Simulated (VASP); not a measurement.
TlCl:

```
Tl Cl
1.0
     3.79363    0.00000    0.00000
     0.00000    3.79363    0.00000
     0.00000    0.00000    3.79363
Tl Cl
1 1
Direct
  0.00000 0.00000 0.00000
  0.50000 0.50000 0.50000
```

Base run:

* Program: VASP 6.6.1
* Functional: r2SCAN
* Potentials or basis: VASP PAW PBE potentials, release 64 (Tl_d, Cl)
* Cutoff: 550 eV
* k mesh: 4 × 4 × 4
* Occupations: gaussian, width 0.01 eV
* Spin: no spin polarisation

Its results: band gap on the k mesh 2.42 eV, direct; pressure 1.1 GPa.

Q: After a change of settings the same cell gave: band gap on the k mesh 1.99 eV, direct; pressure 2.3 GPa. Which change was it?
A. functional from r2SCAN to LDA; potentials or basis from VASP PAW PBE potentials, release 64 (Tl_d, Cl) to VASP PAW LDA potentials, release 64 (Tl_d, Cl); cutoff from 550 eV to 500 eV
B. functional from r2SCAN to PBE; cutoff from 550 eV to 500 eV
C. functional from r2SCAN to PBEsol; cutoff from 550 eV to 500 eV
D. functional from r2SCAN to HSE06; cutoff from 550 eV to 400 eV

A: B.

r2SCAN gives the wider gap, since meta-GGAs in the generalised Kohn-Sham scheme recover part of the derivative discontinuity.

Caveats: spin-orbit coupling is left out, which moves the levels of the heavy elements; the PAW data sets were made with another functional, which shifts forces and pressure a little (some runs).

Wall-clock times with 2 atoms in the input: LDA single point, 3.1 s; PBEsol single point, 3.8 s; PBE single point (3 runs), 3.6 to 8.6 s each; r2SCAN single point, 19 s; HSE06 single point, 2.5 min. They ran on one MPI rank of Intel Xeon 6975P-C (Granite Rapids). Launch command: `mpirun -np 1 vasp_std > vasp.out`. Each time covers all that its run computed. The hosts were shared with other jobs, which can slow a run.
